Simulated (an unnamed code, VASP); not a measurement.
# One calculation of CuNi4, two programs

File INCAR:

```
SYSTEM = CuNi4
PREC = Accurate
ENCUT = 520
EDIFF = 1E-6
ISMEAR = 0
SIGMA = 0.1
LREAL = .FALSE.
LASPH = .TRUE.
NELM = 150
ALGO = Normal
ISIF = 2
LWAVE = .FALSE.
LCHARG = .FALSE.
ISPIN = 2
MAGMOM = 0 0 0.54 0.54 0.74 0.74 0.74 0.74 0.54 0.54
LORBIT = 11
LMAXMIX = 4
GGA = PE
NBANDS = 66
KPAR = 4
```

Contents of KPOINTS:

```
regular mesh
0
G
  18 18 2
  0 0 0
```

File POSCAR:

```
CuNi4
1.0
    2.4922848287      0.0000000000      0.0000000000
   -1.2461424144      2.1583819751      0.0000000000
    0.0000000000      0.0000000000     20.6281820000
Cu Ni
2 8
Direct
    0.6666666667      0.3333333333      0.7500000000
    0.3333333333      0.6666666667      0.2500000000
    0.6666666667      0.3333333333      0.1480090000
    0.6666666667      0.3333333333      0.3519910000
    0.6666666667      0.3333333333      0.5494010000
    0.6666666667      0.3333333333      0.9505990000
    0.3333333333      0.6666666667      0.0494010000
    0.3333333333      0.6666666667      0.4505990000
    0.3333333333      0.6666666667      0.6480090000
    0.3333333333      0.6666666667      0.8519910000
```

Input for the unnamed code:

```yaml
crystal:
  lattice:
    - [2.4922848287, 0.0, 0.0]
    - [-1.2461424144, 2.1583819751, 0.0]
    - [0.0, 0.0, 20.628182]
  atoms:
    - { symbol: Cu, position: [0.6666666667, 0.3333333333, 0.75] }
    - { symbol: Cu, position: [0.3333333333, 0.6666666667, 0.25] }
    - { symbol: Ni, position: [0.6666666667, 0.3333333333, 0.148009], spin: 0.54 }
    - { symbol: Ni, position: [0.6666666667, 0.3333333333, 0.351991], spin: 0.54 }
    - { symbol: Ni, position: [0.6666666667, 0.3333333333, 0.549401], spin: 0.74 }
    - { symbol: Ni, position: [0.6666666667, 0.3333333333, 0.950599], spin: 0.74 }
    - { symbol: Ni, position: [0.3333333333, 0.6666666667, 0.049401], spin: 0.74 }
    - { symbol: Ni, position: [0.3333333333, 0.6666666667, 0.450599], spin: 0.74 }
    - { symbol: Ni, position: [0.3333333333, 0.6666666667, 0.648009], spin: 0.54 }
    - { symbol: Ni, position: [0.3333333333, 0.6666666667, 0.851991], spin: 0.54 }
basis:
  ecutwfc: 420
kpoints:
  mp_grid: { grid: [18, 18, 2] }
  band_path:
    path:
      - [[0.0, 0.0, 0.0], [0.5, 0.0, 0.0], [0.33333333, 0.33333333, 0.0], [0.0, 0.0, 0.0], [0.0, 0.0, 0.5], [0.5, 0.0, 0.5], [0.33333333, 0.33333333, 0.5], [0.0, 0.0, 0.5]]
      - [[0.5, 0.0, 0.5], [0.5, 0.0, 0.0]]
      - [[0.33333333, 0.33333333, 0.5], [0.33333333, 0.33333333, 0.0]]
    npoints: 14
hamiltonian:
  xc: pbe
scf:
  occupations: { method: gaussian, width: 0.1 }
  n_extra_bands: 25
output:
  forces: true
  stress: true
  eigenvalues: true
  populations: true
  dos: { projected: true, de: 0.02, nscf_kmesh: { grid: [22, 22, 3] } }
  bader: true
  write_density: true
  write_potential: true
  elf: true
  volumetric_format: npy
magnetization:
  spin_polarized: true
checkpoint:
  read: start.run
  write: ck
  compress: false
  write_wavefunctions: false
  write_every: 100000
```

Alike in both runs: task single point; functional PBE; k mesh 18 × 18 × 2; occupations gaussian, width 0.1 eV; collinear spin.

|  | VASP | unnamed code |
| --- | --- | --- |
| version | VASP 6.6.1 | unnamed code |
| potentials or method | VASP PAW PBE potentials, release 64 (Cu, Ni) | scalar-relativistic, plane waves, PAW |
| plane-wave cutoff (eV) | 520 | 420 |
| valence electrons in the cell | 102 | 182 |

```tsv
	VASP	unnamed code	unnamed code less VASP
gap on the k mesh at the Fermi level (eV)	none	none	-
pressure (GPa)	0.1	0.0	-0.11
net moment per atom (μB)	0.43	0.44	+0.010
size of the moment on the site where the two differ most (μB)	0.64	0.68	+0.037
```

Site moments also hang on the region over which each program counts them. A gap of «none» marks a metal or a gap that the smearing closes. With one functional, cell and mesh, what is left measures potentials, basis and numerics. VASP's potentials hold 102 valence electrons a cell and the unnamed code's 182, so a difference there can come from the potentials and not from the codes. The unnamed code's warnings: stability check not made.

Run times:

- unnamed code: 131 s of wall time on 4 threads of an Arm Neoverse V1, started by `dft run input.yaml --threads 4 --pin off --max-ram 8192MiB --backend cpu --events-out ev --progress --plain --runs-dir out`.

Each run was timed once on a host shared with other jobs, which can slow it. A run may also have computed things that aren't shown. The unnamed code was a development build.
